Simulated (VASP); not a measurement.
**AlCo: vibrations by perturbation theory with LDA**

The system is AlCo.

```
CELL_PARAMETERS angstrom
2.79393 0.00000 0.00000
0.00000 2.79393 0.00000
0.00000 0.00000 2.79393
ATOMIC_POSITIONS crystal
Al 0.00000 0.00000 0.00000
Co 0.50000 0.50000 0.50000
```

* Program: VASP 6.6.1
* Task: vibrations by perturbation theory
* Functional: LDA
* Potentials or basis: VASP PAW LDA potentials, release 64 (Al, Co)
* Cutoff: 520 eV
* k mesh: 12 × 12 × 12
* Occupations: fermi-dirac, width 0.05 eV
* Spin: no spin polarisation
* Dipole correction: no
* Further INCAR settings: ALGO = Normal; EDIFF = 1e-08; IBRION = 8; NSW = 1

```
Highest phonon frequency at Γ : 348 cm⁻¹
```

Phonon frequencies in cm⁻¹ (negative: imaginary):
| q point | frequencies |
| --- | --- |
| (0.000, 0.000, 0.000) | 0 0 0 348 348 348 |

Run time: 79 s on 1 thread of Intel(R) Xeon(R) Platinum 8488C (Sapphire Rapids), with other jobs on the host, peak memory 0.24 GiB.

Caveat: the run has no spin polarisation. Spin polarisation is off, so any magnetic state and its effect on volume and gap are missing.
